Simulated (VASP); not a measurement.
A run of VASP 6.6.1 is set up as follows.

File INCAR:

```
SYSTEM = Pt
  PREC = Accurate
  ENCUT = 500
  EDIFF = 1E-7
  ISMEAR = 1
  SIGMA = 0.05
  LREAL = .FALSE.
  LASPH = .TRUE.
  NELM = 120
  ALGO = Normal
  ISIF = 3
  LWAVE = .FALSE.
  LCHARG = .FALSE.
  IBRION = 2
  NSW = 50
  EDIFFG = -0.03
  GGA_COMPAT = .FALSE.
  NELMIN = 4
```

Contents of KPOINTS:

```
regular mesh
0
G
  9 9 9
  0 0 0
```

The input POSCAR:

```
Pt
1.0
    0.0000000000      1.9609000000      1.9609000000
    1.9609000000      0.0000000000      1.9609000000
    1.9609000000      1.9609000000      0.0000000000
Pt
1
Direct
    0.0000000000      0.0000000000      0.0000000000
```

Potentials or basis: VASP PAW LDA potentials, release 64 (Pt).

Run with:

```console
$ cat potpaw_LDA.64/Pt/POTCAR > POTCAR
$ mpirun -np 1 vasp_std > vasp.out
```

Problem. Estimate the band gap on the k mesh.

Solution. Zero (bands 5 and 6 overlap by 2.14 eV).

Problem. Estimate the relaxed cell.

Solution. a = 2.755 Å, b = 2.755 Å, c = 2.755 Å, α = 60.00°, β = 60.00°, γ = 60.00°.

Final structure:
```
Pt
1.0
     0.00000    1.94778    1.94778
     1.94778    0.00000    1.94778
     1.94778    1.94778    0.00000
Pt
1
Cartesian
  0.0000 0.0000 0.0000
```

Caveat: spin-orbit coupling is left out, which moves the levels of the heavy elements. Zero-point motion and thermal expansion aren't in these numbers.

Time and hardware: the LDA cell relaxation behind this took 16 s (wall time) on one MPI rank of Intel Xeon 8481C. The host was shared with other jobs.
